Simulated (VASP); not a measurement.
Pd3I, 4 atoms in the cell. The typed cell holds 4 atoms: a = 4.924 Å, b = 4.924 Å, c = 4.924 Å, α = 128.29°, β = 128.29°, γ = 76.15°.  This cell differs from its parent crystal: atoms moved at random.

```yaml
Program: VASP 6.6.1
Task: single point
Functional: PBE
Potentials_or_basis: VASP PAW PBE potentials, release 64 (I, Pd)
Cutoff: 520 eV
k_mesh: 9 × 9 × 9
Occupations: fermi-dirac, width 0.05 eV
Spin: no spin polarisation
Dipole_correction: no
Further_INCAR_settings: ALGO = Normal; EDIFF = 1e-07; NBANDS = 26
```

Potentials or basis: VASP PAW PBE potentials, release 64 (I, Pd).

Command:

```sh
$ cat potpaw_PBE.64/I/POTCAR potpaw_PBE.64/Pd/POTCAR > POTCAR
$ mpirun -np 1 vasp_std > vasp.out
```

Hardware: 1 thread of Intel(R) Xeon(R) Platinum 8559C (Emerald Rapids), on a shared host.

**Question.** How long does it take, and how much memory?

**Answer.** Run time: 11 min on 1 thread of Intel(R) Xeon(R) Platinum 8559C (Emerald Rapids) (shared host), peak memory 0.69 GiB. Counts: scf iterations 15, k points 365.
